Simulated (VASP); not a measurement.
# Li in VASP: single point with PBE

Aim: the single point of Li with PBE.

Program: VASP 6.6.1. These are calculated values, not measurements. Logs are shortened: lines on timing, memory, paths and dates and some standing lists are left out, and cuts for length are marked.

## (1) The cell of the first run

The cell holds a sublattice, 1 atom: a = 6.260 Å, b = 6.260 Å, c = 6.260 Å, α = 60.00°, β = 60.00°, γ = 60.00°.

## (2) Single point, PBE

The input, INCAR:

```
ALGO = Normal
EDIFF = 1E-6
ENCUT = 650
GGA = PE
GGA_COMPAT = F
ISIF = 2
ISMEAR = 0
LASPH = T
LCHARG = F
LREAL = F
LWAVE = F
NBANDS = 8
NELM = 120
PREC = Accurate
SIGMA = 0.1
```

The input, KPOINTS:

```
k-points
0
Gamma
  6 6 6
```

The input, POSCAR:

```
Li
1.0
    0.0000000000      4.4266210000      4.4266210000
    4.4266210000      0.0000000000      4.4266210000
    4.4266210000      4.4266210000      0.0000000000
Li
1
Direct
    0.5000000000      0.5000000000      0.5000000000
```

Potentials or basis: VASP PAW PBE potentials, release 64 (Li_sv).

Launch:

```console
$ cat potpaw_PBE.64/Li_sv/POTCAR > POTCAR
$ mpirun -np 1 vasp_std > vasp.out
```

OUTCAR:

```text
EDIFF = 1E-6
   ENCUT = 650
   GGA = PE
   ISIF = 2
   ISMEAR = 0
   LASPH = T
   LREAL = F
   NELM = 120
   PREC = Accurate

 ion  position               nearest neighbor table
   1  0.500  0.500  0.500-

  LATTYP: Found a face centered cubic cell.
 ALAT       =     8.8532420000

  Lattice vectors:

 A1 = (   0.0000000000,   4.4266210000,   4.4266210000)
 A2 = (   4.4266210000,   0.0000000000,   4.4266210000)
 A3 = (   4.4266210000,   4.4266210000,   0.0000000000)

Analysis of symmetry for initial positions (statically):
=====================================================================
 Subroutine PRICEL returns:
 Original cell was already a primitive cell.

 Routine SETGRP: Setting up the symmetry group for a
 face centered cubic supercell.

 Subroutine GETGRP returns: Found 48 space group operations
 (whereof 48 operations were pure point group operations)
 out of a pool of 48 trial point group operations.

The static configuration has the point symmetry O_h .

Analysis of symmetry for dynamics (positions and initial velocities):
=====================================================================
 Subroutine PRICEL returns:
 Original cell was already a primitive cell.

 Routine SETGRP: Setting up the symmetry group for a
 face centered cubic supercell.

 Subroutine GETGRP returns: Found 48 space group operations
 (whereof 48 operations were pure point group operations)
 out of a pool of 48 trial point group operations.

The dynamic configuration has the point symmetry O_h .

 Subroutine INISYM returns: Found 48 space group operations
 (whereof 48 operations are pure point group operations),
 and found     1 'primitive' translations

----------------------------------------------------------------------------------------

                                     Primitive cell

  volume of cell :     173.4790

  direct lattice vectors                    reciprocal lattice vectors
     0.000000000  4.426621000  4.426621000    -0.112952972  0.112952972  0.112952972
     4.426621000  0.000000000  4.426621000     0.112952972 -0.112952972  0.112952972
     4.426621000  4.426621000  0.000000000     0.112952972  0.112952972 -0.112952972

  length of vectors
     6.260187454  6.260187454  6.260187454     0.195640287  0.195640287  0.195640287

  position of ions in fractional coordinates (direct lattice)
     0.500000000  0.500000000  0.500000000

  ion indices of the primitive-cell ions
   primitive index   ion index
                 1           1

----------------------------------------------------------------------------------------

 KPOINTS: k-points

Automatic generation of k-mesh.
 Grid dimensions read from file:
 generate k-points for:    6    6    6

 Generating k-lattice:

  Cartesian coordinates                     Fractional coordinates (reciprocal lattice)
    -0.018825495  0.018825495  0.018825495     0.166666667  0.000000000  0.000000000
     0.018825495 -0.018825495  0.018825495     0.000000000  0.166666667  0.000000000
     0.018825495  0.018825495 -0.018825495     0.000000000  0.000000000  0.166666667

  Length of vectors
     0.032606715  0.032606715  0.032606715

  Shift w.r.t. Gamma in fractional coordinates (k-lattice)
     0.000000000  0.000000000  0.000000000

 Subroutine IBZKPT returns following result:
 ===========================================

 Found     16 irreducible k-points:

 Following reciprocal coordinates:
            Coordinates               Weight
  0.000000  0.000000  0.000000      1.000000
  0.166667  0.000000  0.000000      8.000000
  0.333333  0.000000  0.000000      8.000000
  0.500000  0.000000  0.000000      4.000000
  0.166667  0.166667  0.000000      6.000000
  0.333333  0.166667  0.000000     24.000000
  0.500000  0.166667  0.000000     24.000000
 -0.333333  0.166667  0.000000     24.000000
 -0.166667  0.166667  0.000000     12.000000
  0.333333  0.333333  0.000000      6.000000
  0.500000  0.333333  0.000000     24.000000
 -0.333333  0.333333  0.000000     12.000000
  0.500000  0.500000  0.000000      3.000000
  0.500000  0.333333  0.166667     24.000000
 -0.333333  0.333333  0.166667     24.000000
 -0.333333  0.500000  0.166667     12.000000
   k-points           NKPTS =     16   k-points in BZ     NKDIM =     16   number of bands    NBANDS=      8
   number of dos      NEDOS =    301   number of ions     NIONS =      1
   total plane-waves  NPLWV = 157464
   dimension x,y,z NGX =    54 NGY =   54 NGZ =   54
   dimension x,y,z NGXF=   108 NGYF=  108 NGZF=  108
   ions per type =               1
   NGX,Y,Z   is equivalent  to a cutoff of  14.34, 14.34, 14.34 a.u.
   NGXF,Y,Z  is equivalent  to a cutoff of  28.68, 28.68, 28.68 a.u.
 SYSTEM =  unknown system
   PREC   = accura    normal or accurate (medium, high low for compatibility)
   ISTART =      0    job   : 0-new  1-cont  2-samecut
   ICHARG =      2    charge: 1-file 2-atom 10-const
   ISPIN  =      1    spin polarized calculation?
   LNONCOLLINEAR =      F non collinear calculations
   LSORBIT =      F    spin-orbit coupling
   LASPH  =      T    aspherical Exc in radial PAW
   ENCUT  =  650.0 eV  47.77 Ry    6.91 a.u.  13.01 13.01 13.01*2*pi/ulx,y,z
   NELM   =    120;   NELMIN=  2; NELMDL= -5     # of ELM steps
   EDIFF  = 0.1E-05   stopping-criterion for ELM
   LREAL  =      F    real-space projection
   EDIFFG = 0.1E-04   stopping-criterion for IOM
   NSW    =      0    number of steps for IOM
   IBRION =     -1    ionic relax: 0-MD 1-quasi-New 2-CG
   NFREE  =      0    steps in history (QN), initial steepest desc. (CG)
   ISIF   =      2    stress and relaxation
   ISYM   =      2    0-nonsym 1-usesym 2-fastsym
   POTIM  = 0.5000    time-step for ionic-motion
   TEBEG  =    0.0;   TEEND  =   0.0 temperature during run
   PSTRESS=    0.0 pullay stress
   NELECT =       3.0000    total number of electrons
   NUPDOWN=      -1.0000    fix difference up-down
   EMIN   =  10.00;   EMAX   =-10.00  energy-range for DOS
   EFERMI =   0.00;   METHOD = LEGACY
   ISMEAR =     0;   SIGMA  =   0.10  broadening in eV -4-tet -1-fermi 0-gaus
   EFERMI_NEDOS =   21; number of points for ismear=-14 and -15
   IALGO  =     38    algorithm
   IMIX   =      4    mixing-type and parameters
     AMIX     =   0.40;   BMIX     =  1.00
     AMIX_MAG =   1.60;   BMIX_MAG =  1.00
  volume/ion in A,a.u.               =     173.48      1170.69
  Fermi-wavevector in a.u.,A,eV,Ry     =   0.423350  0.800016  2.438507  0.179225
  Thomas-Fermi vector in A             =   1.387406
   LORBIT       =      0    0 simple, 1 ext, 2 COOP (PROOUT), +10 PAW based schemes
   GGA     = PE    functional components
   LHFCALC =     F    Hartree Fock is set to
   AEXX    =    0.0000 exact exchange contribution
   IVDW    =     0    specifies the selected vdW correction
   LEPSILON=     F    determine dielectric tensor
   LRPA    =     F    only Hartree local field effects (RPA)
 non-spin polarized calculation
 Gauss-broadening in eV      SIGMA  =   0.10
  energy-cutoff  :      650.00
  volume of cell :      173.48
 maximum number of plane-waves:      6557
 NGX is ok and might be reduce to    54
   NGX = 25   NGY = 25   NGZ = 25

 number of electron       3.0000000 magnetization

 Free energy of the ion-electron system (eV)
  ---------------------------------------------------
  ext. energy  EPLUGINS =         0.00000000
  ---------------------------------------------------
  free energy    TOTEN  =        -0.36529169 eV

  energy without entropy =       -0.35263515  energy(sigma->0) =       -0.35896342

 E-fermi :  -2.1731     XC(G=0):  -3.2903

 val. band max:       -2.2112645905   @ k =   0.5000   0.3333   0.1667
 cond. band min:      -2.1233297542   @ k =   0.5000   0.0000   0.0000
 fundamental gap:      0.0879348362
 Fermi energy:        -2.1730577953

 k-point     1 :       0.0000    0.0000    0.0000
  band No.  band energies     occupation
      1     -51.6303      2.00000
      2      -3.0926      2.00000
      3       0.9054      0.00000
      4       0.9054      0.00000
      5       0.9054      0.00000
      6       2.4719      0.00000
      7       3.1072      0.00000
      8       3.1072      0.00000

 k-point     2 :       0.1667    0.0000    0.0000
  band No.  band energies     occupation
      1     -51.6304      2.00000
      2      -2.9537      2.00000
      3       0.2762      0.00000
      4       0.8255      0.00000
      5       0.8255      0.00000
      6       2.4476      0.00000
      7       2.9571      0.00000
      8       3.2505      0.00000

 k-point     3 :       0.3333    0.0000    0.0000
  band No.  band energies     occupation
      1     -51.6304      2.00000
      2      -2.5526      2.00000
      3      -0.7557      0.00000
      4       0.7003      0.00000
      5       0.7004      0.00000
      6       2.1535      0.00000
      7       2.9866      0.00000
      8       2.9866      0.00000

 k-point     4 :       0.5000    0.0000    0.0000
  band No.  band energies     occupation
      1     -51.6304      2.00000
      2      -2.1233      0.48189
      3      -1.4244      0.00000
      4       0.6498      0.00000
      5       0.6498      0.00000
      6       2.0739      0.00000
      7       2.8087      0.00000
      8       2.8087      0.00000

 k-point     5 :       0.1667    0.1667    0.0000
  band No.  band energies     occupation
      1     -51.6304      2.00000
      2      -2.9074      2.00000
      3       0.4522      0.00000
      4       0.6160      0.00000
      5       0.6160      0.00000
      6       2.2668      0.00000
      7       2.5633      0.00000
      8       3.4146      0.00000

 k-point     6 :       0.3333    0.1667    0.0000
  band No.  band energies     occupation
      1     -51.6304      2.00000
      2      -2.5920      2.00000
      3      -0.3556      0.00000
      4       0.4162      0.00000
      5       0.4507      0.00000
      6       2.0473      0.00000
      7       2.4421      0.00000
      8       3.2755      0.00000

 k-point     7 :       0.5000    0.1667    0.0000
  band No.  band energies     occupation
      1     -51.6304      2.00000
      2      -2.0986      0.29242
      3      -1.1966      0.00000
      4       0.1424      0.00000
      5       0.4547      0.00000
      6       1.9450      0.00000
      7       2.6392      0.00000
      8       3.2729      0.00000

 k-point     8 :      -0.3333    0.1667    0.0000
  band No.  band energies     occupation
      1     -51.6304      2.00000
      2      -2.2636      1.79984
      3      -0.9532      0.00000
      4       0.0159      0.00000
      5       0.6208      0.00000
      6       2.1997      0.00000
      7       2.6386      0.00000
      8       3.1575      0.00000

 k-point     9 :      -0.1667    0.1667    0.0000
  band No.  band energies     occupation
      1     -51.6304      2.00000
      2      -2.7262      2.00000
      3      -0.1066      0.00000
      4       0.2103      0.00000
      5       0.8240      0.00000
      6       2.6520      0.00000
      7       2.7791      0.00000
      8       2.9248      0.00000

 k-point    10 :       0.3333    0.3333    0.0000
  band No.  band energies     occupation
      1     -51.6304      2.00000
      2      -2.3698      1.99460
      3      -0.3992      0.00000
      4       0.2160      0.00000
      5       0.2160      0.00000
      6       1.5001      0.00000
      7       1.6393      0.00000
      8       4.0938      0.00000

 k-point    11 :       0.5000    0.3333    0.0000
  band No.  band energies     occupation
      1     -51.6304      2.00000
      2      -1.9417      0.00107
      3      -0.8803      0.00000
      4      -0.3351      0.00000
      5       0.1725      0.00000
      6       1.3987      0.00000
      7       2.0821      0.00000
      8       3.9769      0.00000

 k-point    12 :      -0.3333    0.3333    0.0000
  band No.  band energies     occupation
      1     -51.6304      2.00000
      2      -1.8426      0.00000
      3      -0.8579      0.00000
      4      -0.7998      0.00000
      5       0.3399      0.00000
      6       1.6330      0.00000
      7       3.0214      0.00000
      8       3.5398      0.00000

 k-point    13 :       0.5000    0.5000    0.0000
  band No.  band energies     occupation
      1     -51.6304      2.00000
      2      -1.7391      0.00000
      3      -1.1775      0.00000
      4       0.0606      0.00000
      5       0.0606      0.00000
      6       1.1133      0.00000
      7       1.4286      0.00000
      8       4.5003      0.00000

 k-point    14 :       0.5000    0.3333    0.1667
  band No.  band energies     occupation
      1     -51.6304      2.00000
      2      -2.2113      1.41103
      3      -0.6272      0.00000
      4      -0.2732      0.00000
      5       0.2357      0.00000
      6       2.0565      0.00000
      7       2.4453      0.00000
      8       3.1104      0.00000

 k-point    15 :      -0.3333    0.3333    0.1667
  band No.  band energies     occupation
      1     -51.6304      2.00000
      2      -1.8351      0.00000
      3      -1.0583      0.00000
      4      -0.4284      0.00000
      5       0.0292      0.00000
      6       2.0542      0.00000
      7       2.7421      0.00000
      8       3.3075      0.00000

 k-point    16 :      -0.3333    0.5000    0.1667
  band No.  band energies     occupation
      1     -51.6304      2.00000
      2      -1.6862      0.00000
      3      -0.9875      0.00000
      4      -0.4506      0.00000
      5      -0.2927      0.00000
      6       1.8251      0.00000
      7       2.2919      0.00000
      8       3.7349      0.00000

------------------------ aborting loop because EDIFF is reached ----------------------------------------

  FORCE on cell =-STRESS in cart. coord.  units (eV):
  Direction    XX          YY          ZZ          XY          YZ          ZX
  --------------------------------------------------------------------------------------
  -------------------------------------------------------------------------------------
  Total       -0.6353102     -0.6353102     -0.6353102      0.0000000      0.0000000      0.0000000
  in kB       -5.8674500     -5.8674500     -5.8674500      0.0000000      0.0000000      0.0000000
  external PRESSURE =      -5.8674500 kB  Pullay stress =       0.0000000 kB

 VOLUME and BASIS-vectors are now :
 -----------------------------------------------------------------------------
  energy-cutoff  :      650.00
  volume of cell :      173.48
      direct lattice vectors                 reciprocal lattice vectors
     0.000000000  4.426621000  4.426621000    -0.112952972  0.112952972  0.112952972
     4.426621000  0.000000000  4.426621000     0.112952972 -0.112952972  0.112952972
     4.426621000  4.426621000  0.000000000     0.112952972  0.112952972 -0.112952972

 POSITION                                       TOTAL-FORCE (eV/Angst)
 -----------------------------------------------------------------------------------
      4.42662      4.42662      4.42662         0.000000     -0.000000     -0.000000
 -----------------------------------------------------------------------------------
    total drift:                                0.000000      0.000000     -0.000000

  FREE ENERGIE OF THE ION-ELECTRON SYSTEM (eV)
  ---------------------------------------------------
  free  energy   TOTEN  =        -0.3652916909 eV

  energy  without entropy=       -0.3526351487  energy(sigma->0) =       -0.35896342
```

It took 50 s on 1 thread of Intel Xeon 8259CL, shared host; peak memory 0.36 GiB.

What came out:

```yaml
Free_energy: -0.3653 eV
Pressure: -0.6 GPa
Band_gap_on_the_k_mesh: zero (an odd number of electrons rules out a gap without spin polarisation)
```

Levels at points of the mesh, in eV from the Fermi level:
```tsv
k point	band 1	band 2	band 3	band 4	band 5	band 6	band 7
(0.00, 0.00, 0.00)	-49.46	-0.92	3.08	3.08	3.08	4.64	5.28
(0.50, 0.00, 0.00)	-49.46	0.05	0.75	2.82	2.82	4.25	4.98
(0.50, 0.50, 0.00)	-49.46	0.43	1.00	2.23	2.23	3.29	3.60
```
